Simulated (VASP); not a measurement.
# AlN (P6_3mc) in VASP: single point with r2SCAN

Aim: the single point of AlN with r2SCAN.

Program: VASP 6.6.1. These are calculated values, not measurements. Logs are shortened: lines on timing, memory, paths and dates and some standing lists are left out, and cuts for length are marked.

**1. The cell of the first run**

Symmetry: P6_3mc, No. 186, hexagonal system. Conventional cell: a = 3.107 Å, b = 3.107 Å, c = 4.978 Å, α = 90.00°, β = 90.00°, γ = 120.00°. Al (site symmetry 3m) has 4 N at 1.89 to 1.90 Å within 2.5 Å. Within 2.5 Å of N (site symmetry 3m) lie 4 Al at 1.89 to 1.90 Å.

**2. Single point, r2SCAN**

The input, POSCAR:

```
AlN
1.0
    3.1065679808      0.0000000000      0.0000000000
   -1.5532839904      2.6903667899      0.0000000000
    0.0000000000      0.0000000000      4.9780667188
Al N
2 2
Direct
    0.3333333333      0.6666666667      0.0001738554
    0.6666666667      0.3333333333      0.5001738554
    0.3333333333      0.6666666667      0.3818261446
    0.6666666667      0.3333333333      0.8818261446
```

The input, INCAR.step1:

```
SYSTEM = AlN
PREC = Accurate ; ENCUT = 660
ISMEAR = 0 ; SIGMA = 0.02
LREAL = .FALSE. ; LASPH = .TRUE.
NELM = 120 ; NBANDS = 16
GGA = PE ; ALGO = Normal
EDIFF = 1E-5 ; LWAVE = .TRUE.
LCHARG = .FALSE. ; GGA_COMPAT = .FALSE.
```

The input, INCAR.step2:

```
SYSTEM = AlN
PREC = Accurate ; ENCUT = 660
EDIFF = 1E-6 ; ISMEAR = 0
SIGMA = 0.02 ; LREAL = .FALSE.
LASPH = .TRUE. ; NELM = 120
ALGO = Normal ; ISIF = 2
LWAVE = .FALSE. ; LCHARG = .FALSE.
METAGGA = R2SCAN ; LMIXTAU = .TRUE.
NBANDS = 16 ; ISTART = 1
GGA_COMPAT = .FALSE.
```

The input, KPOINTS:

```
regular mesh
0
G
  9 9 6
  0 0 0
```

Potentials or basis: VASP PAW PBE potentials, release 64 (Al, N).

Launch:

```
$ cat potpaw_PBE.64/Al/POTCAR potpaw_PBE.64/N/POTCAR > POTCAR
$ cp INCAR.step1 INCAR
$ mpirun -np 1 vasp_std > vasp.out
$ cp INCAR.step2 INCAR
$ mpirun -np 1 vasp_std > vasp.out
```

OUTCAR:

```text
SYSTEM = AlN
   PREC = Accurate
   ENCUT = 660
   EDIFF = 1E-6
   ISMEAR = 0
   LREAL = .FALSE.
   LASPH = .TRUE.
   NELM = 120
   ISIF = 2
   METAGGA = R2SCAN
   ISTART = 1

 ion  position               nearest neighbor table
   1  0.333  0.667  0.000-   4 1.89   4 1.89   4 1.89   3 1.90   2 3.07   2 3.07   2 3.07   2 3.07
                             2 3.07   2 3.07
   2  0.667  0.333  0.500-   3 1.89   3 1.89   3 1.89   4 1.90   1 3.07   1 3.07   1 3.07   1 3.07
                             1 3.07   1 3.07
   3  0.333  0.667  0.382-   2 1.89   2 1.89   2 1.89   1 1.90
   4  0.667  0.333  0.882-   1 1.89   1 1.89   1 1.89   2 1.90

  LATTYP: Found a hexagonal cell.
 ALAT       =     3.1065679808
 C/A-ratio  =     1.6024328937

  Lattice vectors:

 A1 = (   3.1065679808,   0.0000000000,   0.0000000000)
 A2 = (  -1.5532839904,   2.6903667899,   0.0000000000)
 A3 = (   0.0000000000,   0.0000000000,   4.9780667188)

Analysis of symmetry for initial positions (statically):
=====================================================================
 Subroutine PRICEL returns:
 Original cell was already a primitive cell.

 Routine SETGRP: Setting up the symmetry group for a
 hexagonal supercell.

 Subroutine GETGRP returns: Found 12 space group operations
 (whereof  6 operations were pure point group operations)
 out of a pool of 24 trial point group operations.

The static configuration has the point symmetry C_3v.
 The point group associated with its full space group is C_6v.

Analysis of symmetry for dynamics (positions and initial velocities):
=====================================================================
 Subroutine PRICEL returns:
 Original cell was already a primitive cell.

 Routine SETGRP: Setting up the symmetry group for a
 hexagonal supercell.

 Subroutine GETGRP returns: Found 12 space group operations
 (whereof  6 operations were pure point group operations)
 out of a pool of 24 trial point group operations.

The dynamic configuration has the point symmetry C_3v.
 The point group associated with its full space group is C_6v.

 Subroutine INISYM returns: Found 12 space group operations
 (whereof  6 operations are pure point group operations),
 and found     1 'primitive' translations

----------------------------------------------------------------------------------------

                                     Primitive cell

  volume of cell :      41.6057

  direct lattice vectors                    reciprocal lattice vectors
     3.106567981  0.000000000  0.000000000     0.321898637  0.185848265  0.000000000
    -1.553283990  2.690366790  0.000000000     0.000000000  0.371696530  0.000000000
     0.000000000  0.000000000  4.978066719     0.000000000  0.000000000  0.200881197

  length of vectors
     3.106567981  3.106567981  4.978066719     0.371696530  0.371696530  0.200881197

  position of ions in fractional coordinates (direct lattice)
     0.333333333  0.666666667  0.000173855
     0.666666667  0.333333333  0.500173855
     0.333333333  0.666666667  0.381826145
     0.666666667  0.333333333  0.881826145

  ion indices of the primitive-cell ions
   primitive index   ion index
                 1           1
                 2           2
                 3           3
                 4           4

----------------------------------------------------------------------------------------

 KPOINTS: regular mesh

Automatic generation of k-mesh.
 Grid dimensions read from file:
 generate k-points for:    9    9    6

 Generating k-lattice:

  Cartesian coordinates                     Fractional coordinates (reciprocal lattice)
     0.035766515  0.020649807  0.000000000     0.111111111  0.000000000  0.000000000
     0.000000000  0.041299614  0.000000000     0.000000000  0.111111111  0.000000000
     0.000000000  0.000000000  0.033480199     0.000000000  0.000000000  0.166666667

  Length of vectors
     0.041299614  0.041299614  0.033480199

  Shift w.r.t. Gamma in fractional coordinates (k-lattice)
     0.000000000  0.000000000  0.000000000

 Subroutine IBZKPT returns following result:
 ===========================================

 Found     48 irreducible k-points:

 Following reciprocal coordinates:
            Coordinates               Weight
  0.000000  0.000000  0.000000      1.000000
  0.111111  0.000000  0.000000      6.000000
  0.222222  0.000000  0.000000      6.000000
  0.333333  0.000000  0.000000      6.000000
  0.444444  0.000000  0.000000      6.000000
  0.111111  0.111111  0.000000      6.000000
[... 16 lines left out ...]
  0.333333  0.222222  0.166667     24.000000
  0.333333  0.333333  0.166667      4.000000
 [... further k-points ...]
   k-points           NKPTS =     48   k-points in BZ     NKDIM =     48   number of bands    NBANDS=     16
   number of dos      NEDOS =    301   number of ions     NIONS =      4
   total plane-waves  NPLWV =  32928
   dimension x,y,z NGX =    28 NGY =   28 NGZ =   42
   dimension x,y,z NGXF=    56 NGYF=   56 NGZF=   84
   ions per type =               2   2
   NGX,Y,Z   is equivalent  to a cutoff of  14.98, 14.98, 14.03 a.u.
   NGXF,Y,Z  is equivalent  to a cutoff of  29.97, 29.97, 28.05 a.u.
 SYSTEM =  AlN
   PREC   = accura    normal or accurate (medium, high low for compatibility)
   ISTART =      1    job   : 0-new  1-cont  2-samecut
   ICHARG =      0    charge: 1-file 2-atom 10-const
   ISPIN  =      1    spin polarized calculation?
   LNONCOLLINEAR =      F non collinear calculations
   LSORBIT =      F    spin-orbit coupling
   LASPH  =      T    aspherical Exc in radial PAW
   ENCUT  =  660.0 eV  48.51 Ry    6.96 a.u.   6.51  6.51 10.43*2*pi/ulx,y,z
   NELM   =    120;   NELMIN=  2; NELMDL=  0     # of ELM steps
   EDIFF  = 0.1E-05   stopping-criterion for ELM
   LREAL  =      F    real-space projection
[... 7 lines left out ...]
   TEBEG  =    0.0;   TEEND  =   0.0 temperature during run
   PSTRESS=    0.0 pullay stress
   NELECT =      16.0000    total number of electrons
   NUPDOWN=      -1.0000    fix difference up-down
   EMIN   =  10.00;   EMAX   =-10.00  energy-range for DOS
   EFERMI =   0.00;   METHOD = LEGACY
   ISMEAR =     0;   SIGMA  =   0.02  broadening in eV -4-tet -1-fermi 0-gaus
   EFERMI_NEDOS =   21; number of points for ismear=-14 and -15
   IALGO  =     38    algorithm
   IMIX   =      4    mixing-type and parameters
     AMIX     =   0.40;   BMIX     =  1.00
     AMIX_MAG =   1.60;   BMIX_MAG =  1.00
  volume/ion in A,a.u.               =      10.40        70.19
  Fermi-wavevector in a.u.,A,eV,Ry     =   1.190503  2.249724 19.283499  1.417297
  Thomas-Fermi vector in A             =   2.326586
   LORBIT       =      0    0 simple, 1 ext, 2 COOP (PROOUT), +10 PAW based schemes
   METAGGA = R2SCAN    functional components
   LHFCALC =     F    Hartree Fock is set to
   AEXX    =    0.0000 exact exchange contribution
   IVDW    =     0    specifies the selected vdW correction
   LEPSILON=     F    determine dielectric tensor
   LRPA    =     F    only Hartree local field effects (RPA)
 non-spin polarized calculation
 Gauss-broadening in eV      SIGMA  =   0.02
  energy-cutoff  :      660.00
  volume of cell :       41.61
 maximum number of plane-waves:      1641
 NGX is ok and might be reduce to    28

 number of electron      16.0000001 magnetization

 Free energy of the ion-electron system (eV)
  ---------------------------------------------------
  ext. energy  EPLUGINS =         0.00000000
  ---------------------------------------------------
  free energy    TOTEN  =       -38.45439042 eV

  energy without entropy =      -38.45439042  energy(sigma->0) =      -38.45439042

 E-fermi :   6.0106     XC(G=0): -11.4177

 val. band max:        5.9207930977   @ k =   0.0000   0.0000   0.0000
 cond. band min:      10.8414219542   @ k =   0.0000   0.0000   0.0000
 fundamental gap:      4.9206288565
 Fermi energy:         6.0106362454

 k-point     1 :       0.0000    0.0000    0.0000
  band No.  band energies     occupation
      1     -10.0625      2.00000
      2      -7.9399      2.00000
      3      -0.1502      2.00000
      4       5.0346      2.00000
      5       5.0346      2.00000
      6       5.6953      2.00000
[... 8 lines left out ...]
     15      20.0442      0.00000
     16      20.0442      0.00000

 k-point     2 :       0.1111    0.0000    0.0000
  band No.  band energies     occupation
      1      -9.9047      2.00000
      2      -7.8525      2.00000
      3       0.0408      2.00000
      4       4.3342      2.00000
      5       4.8335      2.00000
      6       5.0278      2.00000
[... 8 lines left out ...]
     15      19.8927      0.00000
     16      20.0140      0.00000

 k-point     3 :       0.2222    0.0000    0.0000
  band No.  band energies     occupation
      1      -9.4586      2.00000
      2      -7.6346      2.00000
      3       0.5942      2.00000
      4       2.8226      2.00000
      5       3.7560      2.00000
      6       4.4195      2.00000
[... 8 lines left out ...]
     15      19.1263      0.00000
     16      19.8020      0.00000

 k-point     4 :       0.3333    0.0000    0.0000
  band No.  band energies     occupation
      1      -8.8214      2.00000
      2      -7.4254      2.00000
      3       1.3726      2.00000
      4       1.4385      2.00000
      5       2.5520      2.00000
      6       4.0332      2.00000
[... 8 lines left out ...]
     15      19.0626      0.00000
     16      21.4282      0.00000

 k-point     5 :       0.4444    0.0000    0.0000
  band No.  band energies     occupation
      1      -8.2275      2.00000
      2      -7.4014      2.00000
      3       0.5167      2.00000
      4       1.7993      2.00000
      5       2.3376      2.00000
      6       3.8107      2.00000
[... 8 lines left out ...]
     15      19.6557      0.00000
     16      22.2914      0.00000

 k-point     6 :       0.1111    0.1111    0.0000
  band No.  band energies     occupation
      1      -9.6023      2.00000
      2      -7.6992      2.00000
      3       0.4134      2.00000
      4       3.5016      2.00000
      5       3.7157      2.00000
      6       4.7769      2.00000
[... 8 lines left out ...]
     15      19.3819      0.00000
     16      20.0121      0.00000
[... 267 lines left out ...]
 k-point    21 :       0.4444    0.1111    0.1667
  band No.  band energies     occupation
      1      -7.9936      2.00000
      2      -7.4538      2.00000
      3       0.3918      2.00000
      4       1.4307      2.00000
      5       2.8466      2.00000
      6       3.5810      2.00000
[... 8 lines left out ...]
     15      19.6504      0.00000
     16      22.1273      0.00000

 k-point    22 :       0.2222    0.2222    0.1667
  band No.  band energies     occupation
      1      -8.4189      2.00000
      2      -7.4383      2.00000
      3       1.2819      2.00000
      4       1.4989      2.00000
      5       2.8039      2.00000
      6       3.2401      2.00000
[... 8 lines left out ...]
     15      19.2013      0.00000
     16      22.0433      0.00000

 k-point    23 :       0.3333    0.2222    0.1667
  band No.  band energies     occupation
      1      -7.9119      2.00000
      2      -7.4290      2.00000
      3       0.8602      2.00000
      4       1.5618      2.00000
      5       2.3848      2.00000
      6       3.4026      2.00000
[... 8 lines left out ...]
     15      19.7153      0.00000
     16      21.8977      0.00000

 k-point    24 :       0.3333    0.3333    0.1667
  band No.  band energies     occupation
      1      -7.5788      2.00000
      2      -7.5788      2.00000
      3       1.1463      2.00000
      4       1.7238      2.00000
      5       1.7238      2.00000
      6       3.1656      2.00000
[... 8 lines left out ...]
     15      19.9754      0.00000
     16      22.1804      0.00000

 [... further k-points ...]
[... 5 lines left out ...]
  --------------------------------------------------------------------------------------
  -------------------------------------------------------------------------------------
  Total       -0.0805543     -0.0805543     -0.0828120      0.0000000      0.0000000      0.0000000
  in kB       -3.1020330     -3.1020330     -3.1889707      0.0000000      0.0000000      0.0000000
  external PRESSURE =      -3.1310122 kB  Pullay stress =       0.0000000 kB

 VOLUME and BASIS-vectors are now :
 -----------------------------------------------------------------------------
  energy-cutoff  :      660.00
  volume of cell :       41.61
      direct lattice vectors                 reciprocal lattice vectors
     3.106567981  0.000000000  0.000000000     0.321898637  0.185848265  0.000000000
    -1.553283990  2.690366790  0.000000000     0.000000000  0.371696530  0.000000000
     0.000000000  0.000000000  4.978066719     0.000000000  0.000000000  0.200881197

 POSITION                                       TOTAL-FORCE (eV/Angst)
 -----------------------------------------------------------------------------------
     -0.00000      1.79358      0.00087        -0.000000      0.000000      0.003000
      1.55328      0.89679      2.48990         0.000000     -0.000000      0.003000
     -0.00000      1.79358      1.90076        -0.000000     -0.000000     -0.003000
      1.55328      0.89679      4.38979         0.000000      0.000000     -0.003000
 -----------------------------------------------------------------------------------
    total drift:                               -0.000000      0.000000      0.002280

  FREE ENERGIE OF THE ION-ELECTRON SYSTEM (eV)
  ---------------------------------------------------
  free  energy   TOTEN  =       -38.4543904180 eV

  energy  without entropy=      -38.4543904180  energy(sigma->0) =      -38.45439042
```

Run time: 3.2 min. Hardware: 1 thread of Intel Xeon (Emerald Rapids), shared host; peak memory 0.2 GiB.

What came out:

```yaml
Free_energy: -38.4544 eV
Pressure: -0.3 GPa
Band_gap_on_the_k_mesh: 4.92 eV
```

Forces on the atoms (eV/Å):
```
Al   0.000  0.000  0.003
Al   0.000  0.000  0.003
N    0.000  0.000 -0.003
N    0.000  0.000 -0.003
```

Caveat: the PAW data sets were made with another functional, which shifts forces and pressure a little. A k mesh can miss the band edges.
